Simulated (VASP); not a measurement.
CoSi2: single point with PBEsol

The system is CoSi2.

```
Co Si
1.0
     0.00000    2.65625    2.65625
     2.65625    0.00000    2.65625
     2.65625    2.65625    0.00000
Co Si
1 2
Cartesian
  0.0000 0.0000 0.0000
  1.3281 1.5031 1.3281
  3.9844 4.1594 3.9844
```

This cell differs from its parent crystal: all Si atoms moved +0.175 Å, as atom 2 along Cartesian [0 1 0].

```yaml
Program: VASP 6.6.1
Task: single point
Functional: PBEsol
Potentials_or_basis: VASP PAW PBE potentials, release 64 (Co, Si)
Cutoff: 520 eV
k_mesh: 16 × 16 × 16
Occupations: gaussian, width 0.15 eV
Spin: no spin polarisation
Dipole_correction: no
Further_INCAR_settings: ALGO = Normal; EDIFF = 1e-06; NBANDS = 16
```

```json
{
 "Pressure": "2.7 GPa",
 "Largest force": "2.208 eV/Å",
 "Band gap on the k mesh": "zero (an odd number of electrons rules out a gap without spin polarisation)"
}
```

Forces in eV/Å, atoms in the order of the input:
```
Co   0.000  2.208  0.000
Si   0.000 -1.104  0.000
Si   0.000 -1.104  0.000
```

Stress tensor (GPa, compression positive):
```
3.27 0.00 0.00
0.00 1.70 0.00
0.00 0.00 3.27
```

Levels at points of the mesh, in eV from the Fermi level:
```
           k point  band 7  band 8  band 9  band 10  band 11  band 12
(0.00, 0.00, 0.00)    0.93    3.01    3.01     3.51     3.65     3.88
(0.50, 0.00, 0.00)   -1.75   -0.41   -0.34     2.45     3.49     3.76
(0.50, 0.50, 0.00)   -2.03   -1.96   -1.43     1.64     2.86     8.59
(0.50, 0.00, 0.50)   -1.97   -1.94   -1.47     1.62     2.84     8.71
```

It took 4.5 min on 1 thread of Intel Xeon 8259CL, on a shared host, peak memory 0.32 GiB.

Caveat: the cell differs from its parent crystal (all Si atoms moved +0.175 Å, as atom 2 along Cartesian [0 1 0]); the PAW data sets were made with another functional, which shifts forces and pressure a little; the run has no spin polarisation. Spin polarisation is off, so any magnetic state and its effect on volume and gap are missing.
